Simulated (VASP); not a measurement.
Set up this calculation in VASP 6.6.1, as the native input.

- Task: single point
- Functional: PBE
- Potentials or basis: VASP PAW PBE potentials, release 64 (H)
- Cutoff: 400 eV
- k mesh: 1 × 1 × 1
- Occupations: gaussian, width 0.01 eV
- Spin: no spin polarisation
- Dipole correction: no
- Further INCAR settings: ALGO = Normal; EDIFF = 1e-06; NBANDS = 8; NELMDL = -8

The structure of H2 lies in POSCAR:

```
H
1.0
   10.0000000000      0.0000000000      0.0000000000
    0.0000000000     10.3000000000      0.0000000000
    0.0000000000      0.0000000000     10.6000000000
H
2
Direct
    0.5000000000      0.4854370000      0.4363090000
    0.5000000000      0.4854370000      0.5070870000
```

One way to write it, as run:

INCAR

```
SYSTEM = H
ALGO = Normal
EDIFF = 1E-6
ENCUT = 400
GGA = PE
GGA_COMPAT = .False.
ISIF = 2
ISMEAR = 0
LASPH = .True.
LCHARG = .False.
LREAL = .False.
LWAVE = .False.
NBANDS = 8
NELM = 120
NELMDL = -8
PREC = Accurate
SIGMA = 0.01
```

KPOINTS

```
k-points
0
Gamma
  1 1 1
  0 0 0
```

Potentials or basis: VASP PAW PBE potentials, release 64 (H).

Run with:

```sh
$ cat potpaw_PBE.64/H/POTCAR > POTCAR
$ mpirun -np 1 vasp_gam > vasp.out
```

Results of the run:

| Item | Value |
| --- | --- |
| Largest force | 0.011 eV/Å |
| Gap between the frontier levels | 10.14 eV |

Wall time 64 s on 1 thread of AMD EPYC 7R13, on a shared host, peak memory 0.58 GiB.
